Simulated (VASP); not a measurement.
# In2O3 (Ia-3) in VASP: single point with r2SCAN

Aim: the single point of In2O3 with r2SCAN.

Everything below comes from runs of VASP 6.6.1. Logs are shortened: lines on timing, memory, paths and dates and some standing lists are left out, and cuts for length are marked.

### Step 1. The cell of the first run

It takes space group Ia-3 (No. 206, cubic). Conventional cell: a = 10.117 Å, b = 10.117 Å, c = 10.117 Å, α = 90.00°, β = 90.00°, γ = 90.00°. In (site symmetry -3) has 6 O at 2.17 Å within 2.9 Å. Within 2.8 Å of In (site symmetry 2) lie 6 O at 2.13 to 2.22 Å. Within 3.0 Å of O (site symmetry 1) lie 4 In at 2.13 to 2.22 Å and 5 O at 2.80 to 2.94 Å.

### Step 2. Single point, r2SCAN

POSCAR

```
In2O3
1.0
   -5.0585000000      5.0585000000      5.0585000000
    5.0585000000     -5.0585000000      5.0585000000
    5.0585000000      5.0585000000     -5.0585000000
In O
16 24
Direct
    0.5000000000      0.5000000000      0.5000000000
    0.5000000000      0.0000000000      0.0000000000
    0.0000000000      0.5000000000      0.0000000000
    0.0000000000      0.0000000000      0.5000000000
    0.2500000000      0.7160913666      0.4660913666
    0.7500000000      0.7839086334      0.0339086334
    0.4660913666      0.2500000000      0.7160913666
    0.0339086334      0.7500000000      0.7839086334
    0.7160913666      0.4660913666      0.2500000000
    0.7839086334      0.0339086334      0.7500000000
    0.7500000000      0.2839086334      0.5339086334
    0.2500000000      0.2160913666      0.9660913666
    0.5339086334      0.7500000000      0.2839086334
    0.9660913666      0.2500000000      0.2160913666
    0.2839086334      0.5339086334      0.7500000000
    0.2160913666      0.9660913666      0.2500000000
    0.5366063581      0.7723734419      0.5451460551
    0.7272273868      0.9914603030      0.9548539449
    0.9633936419      0.5085396970      0.2357670838
    0.7727726132      0.7276265581      0.2642329162
    0.5451460551      0.5366063581      0.7723734419
    0.9548539449      0.7272273868      0.9914603030
    0.2357670838      0.9633936419      0.5085396970
    0.2642329162      0.7727726132      0.7276265581
    0.7723734419      0.5451460551      0.5366063581
    0.9914603030      0.9548539449      0.7272273868
    0.5085396970      0.2357670838      0.9633936419
    0.7276265581      0.2642329162      0.7727726132
    0.4633936419      0.2276265581      0.4548539449
    0.2727726132      0.0085396970      0.0451460551
    0.0366063581      0.4914603030      0.7642329162
    0.2272273868      0.2723734419      0.7357670838
    0.4548539449      0.4633936419      0.2276265581
    0.0451460551      0.2727726132      0.0085396970
    0.7642329162      0.0366063581      0.4914603030
    0.7357670838      0.2272273868      0.2723734419
    0.2276265581      0.4548539449      0.4633936419
    0.0085396970      0.0451460551      0.2727726132
    0.4914603030      0.7642329162      0.0366063581
    0.2723734419      0.7357670838      0.2272273868
```

INCAR.step1

```
  PREC = Accurate
  ENCUT = 520
  ISMEAR = 0
  SIGMA = 0.01
  LREAL = Auto
  LASPH = True
  NELM = 80
  NBANDS = 202
  GGA = PE
  ALGO = Normal
  EDIFF = 1E-4
  LWAVE = True
  LCHARG = False
```

INCAR.step2

```
  PREC = Accurate
  ENCUT = 520
  EDIFF = 1E-7
  ISMEAR = 0
  SIGMA = 0.01
  LREAL = Auto
  LASPH = True
  NELM = 80
  ALGO = Normal
  ISIF = 2
  LWAVE = False
  LCHARG = False
  METAGGA = R2SCAN
  LMIXTAU = True
  NBANDS = 202
  ISTART = 1
```

KPOINTS

```
regular mesh
0
Gamma
  2 2 2
```

Potentials or basis: VASP PAW PBE potentials, release 64 (In_d, O).

Command:

```console
$ cat potpaw_PBE.64/In_d/POTCAR potpaw_PBE.64/O/POTCAR > POTCAR
$ cp INCAR.step1 INCAR
$ mpirun -np 1 vasp_std > vasp.out
$ cp INCAR.step2 INCAR
$ mpirun -np 1 vasp_std > vasp.out
```

OUTCAR:

```text
PREC = Accurate
   ENCUT = 520
   EDIFF = 1E-7
   ISMEAR = 0
   LREAL = Auto
   LASPH = True
   NELM = 80
   ISIF = 2
   METAGGA = R2SCAN
   ISTART = 1

 ion  position               nearest neighbor table
   1  0.500  0.500  0.500-  17 2.17  21 2.17  25 2.17  29 2.17  33 2.17  37 2.17   5 3.34   7 3.34
                             9 3.34  11 3.34  13 3.34  15 3.34   8 3.83  10 3.83   6 3.83  12 3.83
   2  0.500  0.000  0.000-  27 2.17  39 2.17  36 2.17  24 2.17  18 2.17  30 2.17   6 3.34   8 3.34
                             9 3.34  12 3.34  14 3.34  15 3.34  13 3.83   7 3.83  10 3.83  16 3.83
   3  0.000  0.500  0.000-  19 2.17  31 2.17  28 2.17  40 2.17  34 2.17  22 2.17   5 3.34   8 3.34
                            10 3.34  11 3.34  14 3.34  16 3.34  12 3.83   9 3.83  15 3.83   6 3.83
   4  0.000  0.000  0.500-  23 2.17  35 2.17  32 2.17  20 2.17  26 2.17  38 2.17   6 3.34   7 3.34
                            10 3.34  12 3.34  13 3.34  16 3.34   5 3.83   8 3.83  14 3.83  15 3.83
   5  0.250  0.716  0.466-  23 2.13  24 2.13  19 2.19  17 2.19  37 2.22  40 2.22   1 3.34   3 3.34
                            15 3.36  14 3.36  13 3.36  16 3.36   2 3.83   4 3.83   7 3.84   8 3.84
   6  0.750  0.784  0.034-  21 2.13  22 2.13  18 2.19  20 2.19  38 2.22  39 2.22   2 3.34   4 3.34
                            16 3.36  14 3.36  15 3.36  13 3.36   3 3.83   1 3.83   7 3.84   8 3.84
   7  0.466  0.250  0.716-  27 2.13  28 2.13  23 2.19  21 2.19  29 2.22  32 2.22   1 3.34   4 3.34
                            15 3.36  16 3.36  11 3.36  12 3.36   2 3.83   3 3.83   6 3.84   9 3.84
   8  0.034  0.750  0.784-  25 2.13  26 2.13  22 2.19  24 2.19  30 2.22  31 2.22   2 3.34   3 3.34
                            15 3.36  16 3.36  11 3.36  12 3.36   4 3.83   1 3.83  10 3.84   5 3.84
   9  0.716  0.466  0.250-  19 2.13  20 2.13  27 2.19  25 2.19  33 2.22  36 2.22   1 3.34   2 3.34
                            11 3.36  12 3.36  13 3.36  14 3.36   4 3.83   3 3.83   8 3.84   5 3.84
  10  0.784  0.034  0.750-  17 2.13  18 2.13  26 2.19  28 2.19  34 2.22  35 2.22   3 3.34   4 3.34
                            12 3.36  11 3.36  13 3.36  14 3.36   2 3.83   1 3.83   8 3.84   6 3.84
  11  0.750  0.284  0.534-  35 2.13  36 2.13  31 2.19  29 2.19  25 2.22  28 2.22   1 3.34   3 3.34
                             9 3.36   8 3.36   7 3.36  10 3.36   4 3.83   2 3.83  14 3.84  15 3.84
[... 32 lines left out ...]
  39  0.491  0.764  0.037-  13 2.13   2 2.17  15 2.19   6 2.22
  40  0.272  0.736  0.227-  13 2.13   3 2.17  16 2.19   5 2.22

  LATTYP: Found a body centered cubic cell.
 ALAT       =    10.1170000000

  Lattice vectors:

 A1 = (  -5.0585000000,   5.0585000000,   5.0585000000)
 A2 = (   5.0585000000,  -5.0585000000,   5.0585000000)
 A3 = (   5.0585000000,   5.0585000000,  -5.0585000000)

Analysis of symmetry for initial positions (statically):
=====================================================================
 Subroutine PRICEL returns:
 Original cell was already a primitive cell.

 Routine SETGRP: Setting up the symmetry group for a
 body centered cubic supercell.

 Subroutine GETGRP returns: Found 24 space group operations
 (whereof  6 operations were pure point group operations)
 out of a pool of 48 trial point group operations.

The static configuration has the point symmetry S_6 .
 The point group associated with its full space group is T_h .

Analysis of symmetry for dynamics (positions and initial velocities):
=====================================================================
 Subroutine PRICEL returns:
 Original cell was already a primitive cell.

 Routine SETGRP: Setting up the symmetry group for a
 body centered cubic supercell.

 Subroutine GETGRP returns: Found 24 space group operations
 (whereof  6 operations were pure point group operations)
 out of a pool of 48 trial point group operations.

The dynamic configuration has the point symmetry S_6 .
 The point group associated with its full space group is T_h .

 Subroutine INISYM returns: Found 24 space group operations
 (whereof  6 operations are pure point group operations),
 and found     1 'primitive' translations

----------------------------------------------------------------------------------------

                                     Primitive cell

  volume of cell :     517.7561

  direct lattice vectors                    reciprocal lattice vectors
    -5.058500000  5.058500000  5.058500000     0.000000000  0.098843531  0.098843531
     5.058500000 -5.058500000  5.058500000     0.098843531  0.000000000  0.098843531
     5.058500000  5.058500000 -5.058500000     0.098843531  0.098843531  0.000000000

  length of vectors
     8.761579010  8.761579010  8.761579010     0.139785862  0.139785862  0.139785862

  position of ions in fractional coordinates (direct lattice)
     0.500000000  0.500000000  0.500000000
     0.500000000  0.000000000  0.000000000
     0.000000000  0.500000000  0.000000000
     0.000000000  0.000000000  0.500000000
     0.250000000  0.716091367  0.466091367
     0.750000000  0.783908633  0.033908633
[... 32 lines left out ...]
     0.491460303  0.764232916  0.036606358
     0.272373442  0.735767084  0.227227387

  ion indices of the primitive-cell ions
   primitive index   ion index
                 1           1
                 2           2
                 3           3
                 4           4
                 5           5
                 6           6
[... 32 lines left out ...]
                39          39
                40          40

----------------------------------------------------------------------------------------

 KPOINTS: regular mesh

Automatic generation of k-mesh.
 Grid dimensions read from file:
 generate k-points for:    2    2    2

 Generating k-lattice:

  Cartesian coordinates                     Fractional coordinates (reciprocal lattice)
     0.000000000  0.049421765  0.049421765     0.500000000  0.000000000  0.000000000
     0.049421765  0.000000000  0.049421765     0.000000000  0.500000000  0.000000000
     0.049421765  0.049421765  0.000000000     0.000000000  0.000000000  0.500000000

  Length of vectors
     0.069892931  0.069892931  0.069892931

  Shift w.r.t. Gamma in fractional coordinates (k-lattice)
     0.000000000  0.000000000  0.000000000

 Subroutine IBZKPT returns following result:
 ===========================================

 Found      3 irreducible k-points:

 Following reciprocal coordinates:
            Coordinates               Weight
  0.000000  0.000000  0.000000      1.000000
  0.500000  0.000000  0.000000      6.000000
  0.500000  0.500000  0.500000      1.000000
   k-points           NKPTS =      3   k-points in BZ     NKDIM =      3   number of bands    NBANDS=    202
   number of dos      NEDOS =    301   number of ions     NIONS =     40
   total plane-waves  NPLWV = 343000
   dimension x,y,z NGX =    70 NGY =   70 NGZ =   70
   dimension x,y,z NGXF=   140 NGYF=  140 NGZF=  140
   ions per type =              16  24
   NGX,Y,Z   is equivalent  to a cutoff of  13.28, 13.28, 13.28 a.u.
   NGXF,Y,Z  is equivalent  to a cutoff of  26.56, 26.56, 26.56 a.u.
 SYSTEM =  unknown system
   PREC   = accura    normal or accurate (medium, high low for compatibility)
   ISTART =      1    job   : 0-new  1-cont  2-samecut
   ICHARG =      0    charge: 1-file 2-atom 10-const
   ISPIN  =      1    spin polarized calculation?
   LNONCOLLINEAR =      F non collinear calculations
   LSORBIT =      F    spin-orbit coupling
   LASPH  =      T    aspherical Exc in radial PAW
   ENCUT  =  520.0 eV  38.22 Ry    6.18 a.u.  16.29 16.29 16.29*2*pi/ulx,y,z
   NELM   =     80;   NELMIN=  2; NELMDL=  0     # of ELM steps
   EDIFF  = 0.1E-06   stopping-criterion for ELM
   LREAL  =      T    real-space projection
   EDIFFG = 0.1E-05   stopping-criterion for IOM
   NSW    =      0    number of steps for IOM
   IBRION =     -1    ionic relax: 0-MD 1-quasi-New 2-CG
   NFREE  =      0    steps in history (QN), initial steepest desc. (CG)
   ISIF   =      2    stress and relaxation
   ISYM   =      2    0-nonsym 1-usesym 2-fastsym
   POTIM  = 0.5000    time-step for ionic-motion
   TEBEG  =    0.0;   TEEND  =   0.0 temperature during run
   PSTRESS=    0.0 pullay stress
   NELECT =     352.0000    total number of electrons
   NUPDOWN=      -1.0000    fix difference up-down
   EMIN   =  10.00;   EMAX   =-10.00  energy-range for DOS
   EFERMI =   0.00;   METHOD = LEGACY
   ISMEAR =     0;   SIGMA  =   0.01  broadening in eV -4-tet -1-fermi 0-gaus
   EFERMI_NEDOS =   21; number of points for ismear=-14 and -15
   IALGO  =     38    algorithm
   IMIX   =      4    mixing-type and parameters
     AMIX     =   0.40;   BMIX     =  1.00
     AMIX_MAG =   1.60;   BMIX_MAG =  1.00
  volume/ion in A,a.u.               =      12.94        87.35
  Fermi-wavevector in a.u.,A,eV,Ry     =   1.439508  2.720275 28.193750  2.072182
  Thomas-Fermi vector in A             =   2.558355
   LORBIT       =      0    0 simple, 1 ext, 2 COOP (PROOUT), +10 PAW based schemes
   METAGGA = R2SCAN    functional components
   LHFCALC =     F    Hartree Fock is set to
   AEXX    =    0.0000 exact exchange contribution
   IVDW    =     0    specifies the selected vdW correction
   LEPSILON=     F    determine dielectric tensor
   LRPA    =     F    only Hartree local field effects (RPA)
 non-spin polarized calculation
 Gauss-broadening in eV      SIGMA  =   0.01
  energy-cutoff  :      520.00
  volume of cell :      517.76
 maximum number of plane-waves:     13990
 NGX is ok and might be reduce to    70

 number of electron     352.0000075 magnetization

 Free energy of the ion-electron system (eV)
  ---------------------------------------------------
  ext. energy  EPLUGINS =         0.00000000
  ---------------------------------------------------
  free energy    TOTEN  =      -578.59003562 eV

  energy without entropy =     -578.59003562  energy(sigma->0) =     -578.59003562

 E-fermi :   5.2570     XC(G=0): -11.7383

 val. band max:        5.1708731161   @ k =   0.0000   0.0000   0.0000
 cond. band min:       6.9020735680   @ k =   0.0000   0.0000   0.0000
 fundamental gap:      1.7312004518
 Fermi energy:         5.2569853673

 k-point     1 :       0.0000    0.0000    0.0000
  band No.  band energies     occupation
      1     -13.5877      2.00000
      2     -12.9889      2.00000
      3     -12.9889      2.00000
      4     -12.9104      2.00000
      5     -12.9104      2.00000
      6     -12.9104      2.00000
[... 562 lines left out ...]
    187      12.3114      0.00000
    188      12.5931      0.00000
 [bands above 188 left out]

------------------------ aborting loop because EDIFF is reached ----------------------------------------

  FORCE on cell =-STRESS in cart. coord.  units (eV):
  Direction    XX          YY          ZZ          XY          YZ          ZX
  --------------------------------------------------------------------------------------
  -------------------------------------------------------------------------------------
  Total       10.2348978     10.2348978     10.2348978      0.0000000      0.0000000      0.0000000
  in kB       31.6715151     31.6715151     31.6715151      0.0000000      0.0000000      0.0000000
  external PRESSURE =      31.6715151 kB  Pullay stress =       0.0000000 kB

 VOLUME and BASIS-vectors are now :
 -----------------------------------------------------------------------------
  energy-cutoff  :      520.00
  volume of cell :      517.76
      direct lattice vectors                 reciprocal lattice vectors
    -5.058500000  5.058500000  5.058500000     0.000000000  0.098843531  0.098843531
     5.058500000 -5.058500000  5.058500000     0.098843531  0.000000000  0.098843531
     5.058500000  5.058500000 -5.058500000     0.098843531  0.098843531  0.000000000

 POSITION                                       TOTAL-FORCE (eV/Angst)
 -----------------------------------------------------------------------------------
      2.52925      2.52925      2.52925         0.000000      0.000000     -0.000000
     -2.52925      2.52925      2.52925         0.000000      0.000000     -0.000000
      2.52925     -2.52925      2.52925         0.000000      0.000000     -0.000000
      2.52925      2.52925     -2.52925         0.000000      0.000000     -0.000000
      4.71545      0.00000      2.52925         0.024228      0.000000      0.000000
      0.34305      0.00000      7.58775        -0.024228      0.000000     -0.000000
[... 32 lines left out ...]
      1.56499     -1.19465      6.16675         0.015021     -0.004965     -0.017931
      3.49351     -1.19465      3.95025        -0.015021     -0.004965      0.017931
 -----------------------------------------------------------------------------------
    total drift:                                0.000000      0.000000      0.000000

  FREE ENERGIE OF THE ION-ELECTRON SYSTEM (eV)
  ---------------------------------------------------
  free  energy   TOTEN  =      -578.5900356235 eV

  energy  without entropy=     -578.5900356235  energy(sigma->0) =     -578.59003562
```

It took 66 min on 1 thread of Intel Xeon Platinum 8488C (Sapphire Rapids), shared host; peak memory 0.89 GiB.

Results:

- Free energy: -578.5900 eV
- Pressure: 3.2 GPa
- Largest force: 0.024 eV/Å
- Band gap on the k mesh: 1.73 eV

Forces on the atoms (eV/Å):
```
In   0.000  0.000  0.000
In   0.000  0.000  0.000
In   0.000  0.000  0.000
In   0.000  0.000  0.000
In   0.024  0.000  0.000
In  -0.024  0.000  0.000
In   0.000  0.024  0.000
In   0.000 -0.024  0.000
In   0.000  0.000  0.024
In   0.000  0.000 -0.024
In  -0.024  0.000  0.000
In   0.024  0.000  0.000
In   0.000 -0.024  0.000
In   0.000  0.024  0.000
In   0.000  0.000 -0.024
In   0.000  0.000  0.024
O    0.018  0.015 -0.005
O   -0.018 -0.015 -0.005
O    0.018 -0.015  0.005
O   -0.018  0.015  0.005
O   -0.005  0.018  0.015
O   -0.005 -0.018 -0.015
O    0.005  0.018 -0.015
O    0.005 -0.018  0.015
O    0.015 -0.005  0.018
O   -0.015 -0.005 -0.018
O   -0.015  0.005  0.018
O    0.015  0.005 -0.018
O   -0.018 -0.015  0.005
O    0.018  0.015  0.005
O   -0.018  0.015 -0.005
O    0.018 -0.015 -0.005
O    0.005 -0.018 -0.015
O    0.005  0.018  0.015
O   -0.005 -0.018  0.015
O   -0.005  0.018 -0.015
O   -0.015  0.005 -0.018
O    0.015  0.005  0.018
O    0.015 -0.005 -0.018
O   -0.015 -0.005  0.018
```

Levels at points of the mesh, in eV from the valence-band top:
```
           k point  band 174  band 175  band 176  band 177  band 178  band 179
(0.00, 0.00, 0.00)      0.00      0.00      0.00      1.73      6.18      6.18
(0.50, 0.00, 0.00)     -0.15     -0.03     -0.03      3.78      3.78      5.61
(0.50, 0.50, 0.50)     -0.23     -0.23     -0.16      4.70      4.70      4.70
```

Caveat: the k points lie up to 0.44 Å⁻¹ apart; the PAW data sets were made with another functional, which shifts forces and pressure a little; spin-orbit coupling is left out, which moves the levels of the heavy elements.
